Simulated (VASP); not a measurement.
## BaLiMnF: single point with PBE

Crystal: BaLiMnF.

```
Ba Mn Li F
1.0
     4.09733    0.00000    0.00000
     0.00000    4.09733    0.00000
     0.00000    0.00000    9.57007
Ba Mn Li F
2 2 2 2
Direct
  0.25000 0.25000 0.32685
  0.75000 0.75000 0.67315
  0.25000 0.75000 0.00000
  0.75000 0.25000 0.00000
  0.75000 0.75000 0.14426
  0.25000 0.25000 0.85574
  0.25000 0.75000 0.50000
  0.75000 0.25000 0.50000
```

```yaml
Program: VASP 6.6.1
Task: single point
Functional: PBE
Potentials_or_basis: VASP PAW PBE potentials, release 64 (Ba_sv, Mn_sv, Li_sv, F)
Cutoff: 880 eV
k_mesh: 4 × 4 × 2
Occupations: fermi-dirac, width 0.0391 eV
Spin: no spin polarisation
```

The pressure is 0.6 GPa, the largest force is 0.139 eV/Å and the band gap on the k mesh is zero (bands 35 and 36 overlap by 0.57 eV).

Forces in eV/Å, atoms in the order of the input:
```
Ba   0.000  0.000 -0.139
Ba   0.000  0.000  0.139
Mn   0.000  0.000  0.000
Mn   0.000  0.000  0.000
Li   0.000  0.000 -0.008
Li   0.000  0.000  0.008
F    0.000  0.000  0.000
F    0.000  0.000  0.000
```

Stress tensor (GPa, compression positive):
```
0.56 0.00 0.00
0.00 0.56 0.00
0.00 0.00 0.79
```

Levels at points of the mesh, in eV from the Fermi level:
| k point | band 31 | band 32 | band 33 | band 34 | band 35 | band 36 | band 37 | band 38 | band 39 | band 40 |
| --- | --- | --- | --- | --- | --- | --- | --- | --- | --- | --- |
| (0.00, 0.00, 0.00) | -0.92 | -0.89 | -0.89 | -0.14 | 0.32 | 0.32 | 0.45 | 0.68 | 1.19 | 1.28 |
| (0.50, 0.00, 0.00) | -0.64 | -0.64 | -0.61 | -0.61 | -0.25 | -0.25 | 0.03 | 0.03 | 0.94 | 0.94 |
| (0.50, 0.50, 0.00) | -0.56 | -0.56 | -0.14 | -0.14 | -0.06 | -0.06 | 0.50 | 0.50 | 0.55 | 0.55 |
| (0.00, 0.00, 0.50) | -1.16 | -0.88 | -0.88 | -0.05 | 0.32 | 0.32 | 0.65 | 0.68 | 1.19 | 1.45 |
| (0.50, 0.00, 0.50) | -0.67 | -0.67 | -0.61 | -0.61 | -0.25 | -0.25 | 0.03 | 0.03 | 1.03 | 1.03 |
| (0.50, 0.50, 0.50) | -0.54 | -0.54 | -0.18 | -0.18 | -0.06 | -0.06 | 0.50 | 0.50 | 0.56 | 0.56 |

Wall time 9.3 min on 1 thread of Intel(R) Xeon(R) Platinum 8259CL CPU @ 2.50GHz (Skylake/Cascade Lake), on a shared host, peak memory 0.51 GiB.

Caveat: the k points lie up to 0.38 Å⁻¹ apart, too coarse for converged energies and pressures of a metal; spin-orbit coupling is left out, which moves the levels of the heavy elements; the run has no spin polarisation. Spin polarisation is off, so any magnetic state and its effect on volume and gap are missing.
